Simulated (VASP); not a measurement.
KLiBr2:

```
Li K Br
1.0
     2.10909    1.21768    7.19814
    -2.10909    1.21768    7.19814
     0.00000   -2.43536    7.19814
Li K Br
1 1 2
Direct
  0.00000 0.00000 0.00000
  0.50000 0.50000 0.50000
  0.26433 0.26433 0.26433
  0.73567 0.73567 0.73567
```

Base run:

| Item | Value |
| --- | --- |
| Program | VASP 6.6.1 |
| Functional | r2SCAN |
| Potentials or basis | VASP PAW PBE potentials, release 64 (Li_sv, K_sv, Br) |
| Cutoff | 520 eV |
| k mesh | 8 × 8 × 8 |
| Occupations | gaussian, width 0.01 eV |
| Spin | no spin polarisation |

Its results: band gap on the k mesh 5.15 eV; largest force 0.015 eV/Å.

Q: The run is repeated on the same cell with these changes: functional from r2SCAN to PBE; k mesh from 8 × 8 × 8 to 4 × 4 × 4. What comes out?

A: Band gap on the k mesh 4.42 eV; largest force 0.054 eV/Å.

Several settings changed at once.

Caveats: some runs use coarse meshes; the PAW data sets were made with another functional, which shifts forces and pressure a little (at least some runs).

A k mesh can miss the band edges.

Wall-clock times with 4 atoms in the input: PBE single point, 50 s; r2SCAN single point, 15 min. They ran on one MPI rank of Intel Xeon 6975P-C (Granite Rapids). Launch command: `mpirun -np 1 vasp_std > vasp.out`. Each time covers all that its run computed. The hosts were shared, so the times are rough.
